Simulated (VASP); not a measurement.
Input of a VASP 6.6.1 run:

POSCAR

```
ZrSe2
1.0
    3.6794933483      0.0000000000      0.0000000000
   -1.8397466741      3.1865347127      0.0000000000
    0.0000000000      0.0000000000      6.0014386942
Zr Se
1 2
Direct
    0.0000000000      0.0000000000      0.0000000000
    0.3333333333      0.6666666667      0.2673204903
    0.6666666667      0.3333333333      0.7326795097
```

File INCAR.step1:

```
ALGO = Normal
EDIFF = 1E-5
ENCUT = 400
GGA = PE
GGA_COMPAT = False
ISIF = 2
ISMEAR = -1
LASPH = True
LCHARG = False
LREAL = False
LWAVE = True
NBANDS = 19
NELM = 120
PREC = Accurate
SIGMA = 0.02
```

The input INCAR.step2:

```
ALGO = Normal
EDIFF = 1E-6
ENCUT = 400
GGA = PE
GGA_COMPAT = False
HFSCREEN = 0.2079
ISIF = 2
ISMEAR = -1
ISTART = 1
LASPH = True
LCHARG = False
LHFCALC = True
LREAL = False
LWAVE = False
NBANDS = 19
NELM = 120
PREC = Accurate
PRECFOCK = Normal
SIGMA = 0.02
```

KPOINTS

```
k-points
0
Gamma
  6 6 4
```

Potentials or basis: VASP PAW PBE potentials, release 64 (Zr_sv, Se).

Command:

```bash
$ cat potpaw_PBE.64/Zr_sv/POTCAR potpaw_PBE.64/Se/POTCAR > POTCAR
$ cp INCAR.step1 INCAR
$ mpirun -np 1 vasp_std > vasp.out
$ cp INCAR.step2 INCAR
$ mpirun -np 1 vasp_std > vasp.out
```

Problem. Estimate the pressure.

Solution. 4.3 GPa.

Problem. Predict the largest force.

Solution. 0.142 eV/Å.

Problem. Estimate the band gap on the k mesh.

Solution. 0.50 eV (least direct gap 1.67 eV).

Stress tensor (GPa, compression positive):
```
5.17 0.00 0.00
0.00 5.17 0.00
0.00 0.00 2.68
```

Caveat: the cell differs from its parent crystal (strain -2.9%); the cell stands under pressure; the PAW data sets were made with another functional, which shifts forces and pressure a little. A k mesh can miss the band edges.

Timing: a run of the HSE06 single point behind this (3 atoms in its input) needed 55 min on one MPI rank of Intel Xeon Platinum 8488C (Sapphire Rapids). The host was shared, so the time is rough.
